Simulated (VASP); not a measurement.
# Mg7Se (P-6m2) in VASP: notebook

Mg7Se is run at these levels: PBE; tasks: relaxation of cell and atoms.

Program: VASP 6.6.1. These are calculated values, not measurements. Logs are shortened: lines on timing, memory, paths and dates and some standing lists are left out, and cuts for length are marked.

### Step 1. The cell of the first run

The structure is hexagonal, space group P-6m2 (No. 187). The conventional cell has a = 6.161 Å, b = 6.161 Å, c = 5.448 Å, α = 90.00°, β = 90.00°, γ = 120.00°. Within 4.0 Å of Mg (site symmetry mm2) lie 10 Mg at 3.06 to 3.26 Å and 2 Se at 3.08 Å. Mg (site symmetry mm2) has 10 Mg at 3.06 to 3.26 Å and 2 Se at 3.25 Å within 4.0 Å. Mg (site symmetry -6m2) has 12 Mg at 3.08 to 3.25 Å within 4.1 Å. Within 4.1 Å of Se (site symmetry -6m2) lie 12 Mg at 3.08 to 3.25 Å.

### Step 2. Relaxation of cell and atoms, PBE

The input, INCAR:

```
SYSTEM = Mg7Se
ALGO = Normal
EDIFF = 1E-7
EDIFFG = -0.01
ENCUT = 600
GGA = PE
IBRION = 2
ISIF = 3
ISMEAR = 0
LASPH = .TRUE.
LCHARG = .FALSE.
LREAL = .FALSE.
LWAVE = .FALSE.
NELM = 60
NSW = 100
PREC = Accurate
SIGMA = 0.1
```

The input, KPOINTS:

```
k-points
0
G
  6 6 6
  0 0 0
```

The input, POSCAR:

```
Mg7Se
1.0
    6.1605334859      0.0000000000      0.0000000000
   -3.0802667429      5.3351784996      0.0000000000
    0.0000000000      0.0000000000      5.4475963592
Mg Se
7 1
Direct
    0.5013131435      0.0026262870      0.0000000000
    0.6684344890      0.8342172445      0.5000000000
    0.6666666667      0.3333333333      0.5000000000
    0.1657827555      0.8342172445      0.5000000000
    0.9973737130      0.4986868565      0.0000000000
    0.5013131435      0.4986868565      0.0000000000
    0.1657827555      0.3315655110      0.5000000000
    0.0000000000      0.0000000000      0.0000000000
```

Potentials or basis: VASP PAW PBE potentials, release 64 (Mg, Se).

On the command line:

```bash
> cat potpaw_PBE.64/Mg/POTCAR potpaw_PBE.64/Se/POTCAR > POTCAR
> mpirun -np 1 vasp_std > vasp.out
```

OUTCAR:

```text
SYSTEM = Mg7Se
   EDIFF = 1E-7
   EDIFFG = -0.01
   ENCUT = 600
   GGA = PE
   IBRION = 2
   ISIF = 3
   ISMEAR = 0
   LASPH = .TRUE.
   LREAL = .FALSE.
   NELM = 60
   NSW = 100
   PREC = Accurate

 ion  position               nearest neighbor table
   1  0.501  0.003  0.000-   6 3.06   5 3.06   8 3.08   8 3.08   6 3.10   5 3.10   3 3.25   3 3.25
                             2 3.26   2 3.26   4 3.26   4 3.26
   2  0.668  0.834  0.500-   7 3.06   4 3.06   3 3.08   3 3.08   7 3.10   4 3.10   6 3.26   6 3.26
                             1 3.26   1 3.26
   3  0.667  0.333  0.500-   2 3.08   7 3.08   4 3.08   4 3.08   2 3.08   7 3.08   1 3.25   1 3.25
                             5 3.25   5 3.25   6 3.25   6 3.25
   4  0.166  0.834  0.500-   7 3.06   2 3.06   3 3.08   3 3.08   7 3.10   2 3.10   5 3.26   5 3.26
                             1 3.26   1 3.26
   5  0.997  0.499  0.000-   1 3.06   6 3.06   8 3.08   8 3.08   1 3.10   6 3.10   3 3.25   3 3.25
                             4 3.26   4 3.26   7 3.26   7 3.26
   6  0.501  0.499  0.000-   1 3.06   5 3.06   8 3.08   8 3.08   1 3.10   5 3.10   3 3.25   3 3.25
                             2 3.26   2 3.26   7 3.26   7 3.26
   7  0.166  0.332  0.500-   4 3.06   2 3.06   3 3.08   3 3.08   4 3.10   2 3.10   5 3.26   5 3.26
                             6 3.26   6 3.26
   8  0.000  0.000  0.000-   5 3.08   5 3.08   6 3.08   6 3.08   1 3.08   1 3.08

  LATTYP: Found a hexagonal cell.
 ALAT       =     6.1605334859
 C/A-ratio  =     0.8842734759

  Lattice vectors:

 A1 = (   6.1605334859,   0.0000000000,   0.0000000000)
 A2 = (  -3.0802667429,   5.3351784996,   0.0000000000)
 A3 = (   0.0000000000,   0.0000000000,   5.4475963592)

Analysis of symmetry for initial positions (statically):
=====================================================================
 Subroutine PRICEL returns:
 Original cell was already a primitive cell.

 Routine SETGRP: Setting up the symmetry group for a
 hexagonal supercell.

 Subroutine GETGRP returns: Found 12 space group operations
 (whereof 12 operations were pure point group operations)
 out of a pool of 24 trial point group operations.

The static configuration has the point symmetry D_3h.

Analysis of symmetry for dynamics (positions and initial velocities):
=====================================================================
 Subroutine PRICEL returns:
 Original cell was already a primitive cell.

 Routine SETGRP: Setting up the symmetry group for a
 hexagonal supercell.

 Subroutine GETGRP returns: Found 12 space group operations
 (whereof 12 operations were pure point group operations)
 out of a pool of 24 trial point group operations.

The dynamic configuration has the point symmetry D_3h.

 Subroutine INISYM returns: Found 12 space group operations
[... 136 lines left out ...]
   AEXX    =    0.0000 exact exchange contribution
   IVDW    =     0    specifies the selected vdW correction
   LEPSILON=     F    determine dielectric tensor
   LRPA    =     F    only Hartree local field effects (RPA)
 conjugate gradient relaxation of ions
 non-spin polarized calculation
 Gauss-broadening in eV      SIGMA  =   0.10
  energy-cutoff  :      600.00
  volume of cell :      179.05
 maximum number of plane-waves:      6022
 NGX is ok and might be reduce to    50

--------------------------------------- Ionic step        1  -------------------------------------------

 number of electron      19.9999999 magnetization

 Free energy of the ion-electron system (eV)
  ---------------------------------------------------
  ext. energy  EPLUGINS =         0.00000000
  ---------------------------------------------------
  free energy    TOTEN  =       -14.98418461 eV

  energy without entropy =      -14.96808699  energy(sigma->0) =      -14.97613580

------------------------ aborting loop because EDIFF is reached ----------------------------------------

  FORCE on cell =-STRESS in cart. coord.  units (eV):
  Direction    XX          YY          ZZ          XY          YZ          ZX
  --------------------------------------------------------------------------------------
  -------------------------------------------------------------------------------------
  Total        0.5520058      0.5520058     -1.0762783      0.0000000     -0.0000000      0.0000000
  in kB        4.9394887      4.9394887     -9.6308131      0.0000000     -0.0000000      0.0000000
  external PRESSURE =       0.0827215 kB  Pullay stress =       0.0000000 kB
[... 239 lines left out ...]
--------------------------------------- Ionic step        7  -------------------------------------------

 number of electron      20.0000000 magnetization

 Free energy of the ion-electron system (eV)
  ---------------------------------------------------
  ext. energy  EPLUGINS =         0.00000000
  ---------------------------------------------------
  free energy    TOTEN  =       -15.00692385 eV

  energy without entropy =      -14.99164575  energy(sigma->0) =      -14.99928480

 E-fermi :   3.2296     XC(G=0):  -8.7508

 val. band max:        3.1856591653   @ k =   0.3333   0.3333   0.1667
 cond. band min:       3.2298859561   @ k =   0.3333   0.1667   0.5000
 fundamental gap:      0.0442267908
 Fermi energy:         3.2295636871

 k-point     1 :       0.0000    0.0000    0.0000
  band No.  band energies     occupation
      1     -10.1522      2.00000
      2      -2.9425      2.00000
      3      -1.1260      2.00000
      4      -1.1260      2.00000
      5      -0.7017      2.00000
      6       1.0646      2.00000
      7       1.0985      2.00000
      8       1.0985      2.00000
      9       1.3245      2.00000
     10       2.8870      2.00000
     11       3.9971      0.00000
     12       4.3054      0.00000
     13       4.3054      0.00000
     14       5.7454      0.00000
[... 401 lines left out ...]
      2      -2.5470      2.00000
      3      -2.0858      2.00000
      4      -1.0499      2.00000
      5      -0.7982      2.00000
      6       0.0684      2.00000
      7       0.6365      2.00000
      8       1.2754      2.00000
      9       1.4247      2.00000
     10       3.6098      0.00000
     11       3.7325      0.00000
     12       4.4828      0.00000
     13       4.5549      0.00000
     14       5.3367      0.00000
     15       5.6096      0.00000

 [... further k-points ...]

------------------------ aborting loop because EDIFF is reached ----------------------------------------

  FORCE on cell =-STRESS in cart. coord.  units (eV):
  Direction    XX          YY          ZZ          XY          YZ          ZX
  --------------------------------------------------------------------------------------
  -------------------------------------------------------------------------------------
  Total        0.0151604      0.0151604      0.0238225      0.0000000      0.0000000      0.0000000
  in kB        0.1361532      0.1361532      0.2139466      0.0000000      0.0000000      0.0000000
  external PRESSURE =       0.1620843 kB  Pullay stress =       0.0000000 kB
[... 23 lines left out ...]
  FREE ENERGIE OF THE ION-ELECTRON SYSTEM (eV)
  ---------------------------------------------------
  free  energy   TOTEN  =       -15.0069238486 eV

  energy  without entropy=      -14.9916457507  energy(sigma->0) =      -14.99928480

 reached required accuracy - stopping structural energy minimisation
```

It took 8.3 min on 1 thread of Intel Xeon Platinum 8259CL at 2.50GHz (Skylake/Cascade Lake), shared host; peak memory 0.4 GiB.

Results:

```
Free energy                           : -15.0069 eV
Relaxed volume                        : 22.30 Å³/atom
Relaxed cell                          : a = 6.238 Å, b = 6.238 Å, c = 5.294 Å, α = 90.00°, β = 90.00°, γ = 120.00°
Space group after relaxing (to 0.1 Å) : P-6m2 (No. 187)
Energy gained by relaxing             : 2.8 meV/atom
Ionic steps                           : 7
Pressure after relaxing               : 0.0 GPa
Largest force after relaxing          : 0.007 eV/Å
Band gap on the k mesh                : zero (bands 10 and 11 overlap by 0.98 eV)
```

Forces on the atoms (eV/Å):
```
Mg   0.000  0.006  0.000
Mg  -0.006 -0.003  0.000
Mg   0.000  0.000  0.000
Mg   0.006 -0.003  0.000
Mg  -0.005 -0.003  0.000
Mg   0.005 -0.003  0.000
Mg   0.000  0.007  0.000
Se   0.000  0.000  0.000
```

The path:
```tsv
step	energy change (eV)	largest force (eV/Å)	pressure (GPa)	volume (Å³)
1	0.0000	0.0353	0.01	179.05
2	-0.0095	0.0312	-0.04	179.07
3	-0.0222	0.0250	-0.13	179.08
4	-0.0222	0.0261	-0.13	179.07
5	-0.0226	0.0147	0.03	178.32
6	-0.0226	0.0146	0.03	178.31
7	-0.0227	0.0068	0.02	178.40
```

Final structure:
```
Mg Se
1.0
     6.23778    0.00000    0.00000
    -3.11889    5.40207    0.00000
     0.00000    0.00000    5.29422
Mg Se
7 1
Cartesian
  3.1189 0.0140 0.0000
  1.5587 4.5013 2.6471
  3.1189 1.8007 2.6471
  -1.5587 4.5013 2.6471
  4.6662 2.6941 0.0000
  1.5715 2.6941 0.0000
  0.0000 1.8015 2.6471
  0.0000 0.0000 5.2942
```

### Step 3. Relaxation of cell and atoms, PBE

This run uses another cell than the first one, of 23.28 Å³/atom.

The input, INCAR:

```
ALGO = Normal
EDIFF = 1E-7
EDIFFG = -0.08
ENCUT = 600
GGA = PE
GGA_COMPAT = F
IBRION = 2
ISIF = 3
ISMEAR = 0
LASPH = T
LCHARG = F
LREAL = F
LWAVE = F
NELM = 120
NELMIN = 4
NSW = 36
PREC = Accurate
SIGMA = 0.2
```

The input, KPOINTS:

```
k-points
0
Gamma
  3 3 3
```

The input, POSCAR:

```
Mg7Se
1.0
    6.4304623900      0.0000000000      0.0000000000
   -3.2152312000      5.5689437900      0.0000000000
    0.0000000000      0.0000000000      5.1997152200
Mg Se
7 1
Direct
    0.1659236600      0.3318473300      0.0000000000
    0.1659236600      0.8340763400      0.0000000000
    0.6681526700      0.8340763400      0.0000000000
    0.9896346700      0.4948173400      0.5000000000
    0.5051826600      0.4948173400      0.5000000000
    0.5051826600      0.0103653300      0.5000000000
    0.0000000000      0.0000000000      0.5000000000
    0.6666666700      0.3333333300      0.0000000000
```

Potentials or basis: VASP PAW PBE potentials, release 64 (Mg, Se).

On the command line:

```bash
> cat potpaw_PBE.64/Mg/POTCAR potpaw_PBE.64/Se/POTCAR > POTCAR
> mpirun -np 1 vasp_std > vasp.out
```

Run time: 5.1 min. Hardware: 1 thread of Intel Xeon 8481C, shared host; peak memory 0.36 GiB.

The run converged. Its results:

```yaml
Free_energy: -15.0500 eV
Relaxed_volume: 22.32 Å³/atom
Relaxed_cell: a = 6.100 Å, b = 6.100 Å, c = 5.540 Å, α = 90.00°, β = 90.00°, γ = 120.00°
Space_group_after_relaxing_to_0.1_Å: P-6m2 (No. 187)
Energy_gained_by_relaxing: 31.0 meV/atom
Ionic_steps: 6
Pressure_after_relaxing: 0.4 GPa
Largest_force_after_relaxing: 0.051 eV/Å
Band_gap_on_the_k_mesh: zero (bands 10 and 11 overlap by 0.68 eV)
```

Forces in eV/Å, atoms in the order of the input:
```
Mg   0.000  0.038  0.000
Mg   0.033 -0.019  0.000
Mg  -0.033 -0.019  0.000
Mg  -0.044 -0.025  0.000
Mg   0.044 -0.025  0.000
Mg   0.000  0.051  0.000
Mg   0.000  0.000  0.000
Se   0.000  0.000  0.000
```

Stress tensor (GPa, compression positive):
```
0.56 0.00 0.00
0.00 0.56 0.00
0.00 0.00 0.13
```

The path:
```csv
step,energy change (eV),largest force (eV/Å),pressure (GPa),volume (Å³)
1,0.0000,0.2280,-1.46,186.21
2,-0.1285,0.2113,-0.38,180.49
3,-0.1918,0.1575,1.08,174.37
4,-0.1927,0.1445,1.38,173.26
5,-0.2413,0.0273,0.76,176.41
6,-0.2482,0.0510,0.41,178.53
```

Final structure:
```
Mg Se
1.0
     6.10012    0.00000    0.00000
    -3.05006    5.28286    0.00000
     0.00000    0.00000    5.54007
Mg Se
7 1
Direct
  0.16483 0.32965 0.00000
  0.16483 0.83517 0.00000
  0.67035 0.83517 0.00000
  0.99874 0.49937 0.50000
  0.50063 0.49937 0.50000
  0.50063 0.00126 0.50000
  0.00000 0.00000 0.50000
  0.66667 0.33333 0.00000
```

Levels at points of the mesh, in eV from the Fermi level:
```csv
k point,band 7,band 8,band 9,band 10,band 11,band 12,band 13,band 14
"(0.00, 0.00, 0.00)",-1.92,-1.83,-1.83,-0.34,0.59,1.06,1.06,2.58
```

Caveat: the k points lie up to 0.40 Å⁻¹ apart in the final cell, too coarse for converged energies and pressures of a metal; semilocal functionals underestimate gaps, and a narrow one can read as zero; the relaxation stopped at a loose force limit of 0.08 eV/Å, so its end isn't a converged minimum.

The gap in the log of VASP goes by the Fermi energy; the results here count the filled bands.